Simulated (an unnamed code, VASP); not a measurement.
**Ti3C2: VASP beside the unnamed code**

The input POSCAR:

```
Ti3C2
1.0
   -3.0640472894      0.0000000000      0.0000000000
   -1.5320236447     -2.6535427910      0.0000000000
    0.0000000000      0.0000000000     15.6185180878
Ti C
6 4
Direct
    0.3333333333      0.3333333333      0.5751739354
    0.6666666667      0.6666666667      0.0911805757
    0.6666666667      0.6666666667      0.8768061439
    0.3333333333      0.3333333333      0.3928127841
    0.0000000000      0.0000000000      0.7259900397
    0.0000000000      0.0000000000      0.2419966799
    0.6666666667      0.6666666667      0.6429006035
    0.3333333333      0.3333333333      0.1589072437
    0.6666666667      0.6666666667      0.3250861160
    0.3333333333      0.3333333333      0.8090794758
```

Contents of INCAR.step1:

```
SYSTEM = Ti3C2
  ALGO = Normal
  EDIFF = 1E-4
  ENCUT = 520
  GGA = PE
  ISMEAR = 0
  LASPH = .True.
  LCHARG = .False.
  LREAL = .False.
  LWAVE = .True.
  NBANDS = 55
  NELM = 100
  PREC = Accurate
  SIGMA = 0.15
```

INCAR.step2

```
SYSTEM = Ti3C2
  ALGO = Normal
  EDIFF = 1E-6
  ENCUT = 520
  ISIF = 2
  ISMEAR = 0
  ISTART = 1
  LASPH = .True.
  LCHARG = .False.
  LMIXTAU = .True.
  LREAL = .False.
  LWAVE = .False.
  METAGGA = R2SCAN
  NBANDS = 55
  NELM = 100
  PREC = Accurate
  SIGMA = 0.15
```

File KPOINTS:

```
k-points
0
Gamma
  14 14 3
  0 0 0
```

Input for the unnamed code:

```yaml
crystal:
  lattice:
    - [-3.0640472894, 0.0, 0.0]
    - [-1.5320236447, -2.653542791, 0.0]
    - [0.0, 0.0, 15.6185180878]
  atoms:
    - { symbol: Ti, position: [0.3333333333, 0.3333333333, 0.5751739354] }
    - { symbol: Ti, position: [0.6666666667, 0.6666666667, 0.0911805757] }
    - { symbol: Ti, position: [0.6666666667, 0.6666666667, 0.8768061439] }
    - { symbol: Ti, position: [0.3333333333, 0.3333333333, 0.3928127841] }
    - { symbol: Ti, position: [0.0, 0.0, 0.7259900397] }
    - { symbol: Ti, position: [0.0, 0.0, 0.2419966799] }
    - { symbol: C, position: [0.6666666667, 0.6666666667, 0.6429006035] }
    - { symbol: C, position: [0.3333333333, 0.3333333333, 0.1589072437] }
    - { symbol: C, position: [0.6666666667, 0.6666666667, 0.325086116] }
    - { symbol: C, position: [0.3333333333, 0.3333333333, 0.8090794758] }
basis:
  ecutwfc: 500
kpoints:
  mp_grid: { grid: [14, 14, 3] }
hamiltonian:
  xc: r2scan
scf:
  occupations: { method: gaussian, width: 0.15 }
output:
  forces: true
  stress: true
  eigenvalues: true
```

Alike in both runs: task single point; functional r2SCAN; k mesh 14 × 14 × 3; occupations gaussian, width 0.15 eV; no spin polarisation.

```csv
,VASP,unnamed code
version,VASP 6.6.1,unnamed code
potentials or method,"VASP PAW PBE potentials, release 64 (Ti_sv, C)","scalar-relativistic, plane waves, PAW"
plane-wave cutoff (eV),520,500
valence electrons in the cell,88,88
```

```csv
,VASP,unnamed code,unnamed code less VASP
gap on the k mesh at the Fermi level (eV),none,none,-
pressure (GPa),-0.1,-0.9,-0.78
"traceless stress, the component that is largest in VASP (GPa)",-3.47,-3.43,+0.047
rms of the force components (eV/Å),0.187,0.166,-0.0204
```

VASP's potentials were made for PBE, not for r2SCAN. Atom by atom the forces differ by 0.039 eV/Å (rms over components). A gap of «none» marks a metal or a gap that the smearing closes.

Cost of the runs:

- unnamed code: 61 s of wall time on 2 threads of an Intel Xeon at 2.5 GHz (Skylake/Cascade Lake), started by `dft run input.yaml --threads 2 --pin off --max-ram 5120MiB --backend cpu --events-out ev --progress --plain --runs-dir out`.

Each time is that of a single run on a shared host, so it is rough. A run may also have computed things that aren't shown. The unnamed code was a development build. These times show the scale of the cost.
